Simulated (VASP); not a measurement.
Wanted: the native input for a VASP 6.6.1 run.

- Task: single point
- Functional: PBE
- Potentials or basis: VASP PAW PBE potentials, release 64 (Mg, F)
- Cutoff: 600 eV
- k mesh: 4 × 4 × 1
- Occupations: gaussian, width 0.15 eV
- Spin: no spin polarisation
- Dipole correction: no
- Further INCAR settings: ALGO = Normal; EDIFF = 1e-06; NBANDS = 25

The structure of MgF2 lies in POSCAR:

```
MgF2
1.0
    3.1246710431     -0.0000000029      0.0000000000
   -1.5623355190      2.7060445032      0.0000000000
    0.0000000000      0.0000000000     11.1312332159
Mg F
2 4
Direct
    0.0000000000      0.0000000000      0.0000000000
    0.0000000000      0.0000000000      0.5000000000
    0.3333333333      0.6666666667      0.9156273817
    0.3333333333      0.6666666667      0.5843726183
    0.6666666667      0.3333333333      0.0843726183
    0.6666666667      0.3333333333      0.4156273817
```

These files were run (other wordings do the same):

INCAR

```
ALGO     = Normal         # electronic algorithm
EDIFF    = 1E-6           # SCF threshold, eV
ENCUT    = 600            # plane-wave cutoff, eV
GGA      = PE             # functional
GGA_COMPAT= False        
ISIF     = 2              # what is computed and relaxed
ISMEAR   = 0              # smearing method
LASPH    = True           # aspherical terms in the spheres
LCHARG   = False          # write CHGCAR
LREAL    = False          # projectors in reciprocal space
LWAVE    = False          # write WAVECAR
NBANDS   = 25             # bands
NELM     = 120            # most SCF steps
PREC     = Accurate       # precision mode
SIGMA    = 0.15           # smearing width, eV
```

KPOINTS

```
k-points
0
Gamma
  4 4 1
```

Potentials or basis: VASP PAW PBE potentials, release 64 (Mg, F).

Command:

```sh
$ cat potpaw_PBE.64/Mg/POTCAR potpaw_PBE.64/F/POTCAR > POTCAR
$ mpirun -np 1 vasp_std > vasp.out
```

Results of the run:

- Pressure: -1.2 GPa
- Largest force: 0.061 eV/Å
- Band gap on the k mesh: 6.85 eV, indirect (least direct gap 7.02 eV)

Caveat: the k points lie up to 0.58 Å⁻¹ apart.

Run time: 22 s on 1 thread of Intel(R) Xeon(R) Platinum 8375C CPU @ 2.90GHz (Ice Lake), on a shared host, peak memory 0.23 GiB.
